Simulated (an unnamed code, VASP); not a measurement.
**Two plane-wave programs on FeO**

```
Fe O
1.0
     0.00000    2.14093    2.14093
     2.14093    0.00000    2.14093
     2.14093    2.14093    0.00000
Fe O
1 1
Cartesian
  0.0000 0.0000 0.0000
  2.1409 2.1409 2.1409
```

Alike in both runs: task single point; functional PBE; k mesh 11 × 11 × 11; occupations fermi-dirac, width 0.05 eV; collinear spin.

|  | VASP | unnamed code |
| --- | --- | --- |
| version | VASP 6.6.1 | unnamed code |
| potentials or method | VASP PAW PBE potentials, release 64 (Fe_sv, O) | unnamed-code PAW |
| plane-wave cutoff (eV) | 700 | 420 |
| valence electrons in the cell | 22 | 22 |

VASP gave:

```
gap on the k mesh at the Fermi level (eV)                     : none
pressure (GPa)                                                : 2.5
net moment per atom (μB)                                      : 2.00
size of the moment on the site where the two differ most (μB) : 3.48
```

**Question.** Which values does the unnamed code return?

**Answer.** gap on the k mesh at the Fermi level (eV): none; pressure (GPa): 3.7; net moment per atom (μB): 2.00; size of the moment on the site where the two differ most (μB): 3.44.

Site moments also hang on the region over which each program counts them. A gap of «none» marks a metal or a gap that the smearing closes.

Cost of the runs:

- unnamed code: 2.2 s of wall time on 2 threads of an Intel Xeon Platinum 8259CL (Skylake/Cascade Lake), started by `dft run input.yaml --threads 2 --pin off --max-ram 5632MiB --backend cpu --events-out ev --progress --plain --runs-dir out`.

Each run was timed once on a host shared with other jobs, which can slow it. A time includes anything else that the run computed. The unnamed code was a development build.
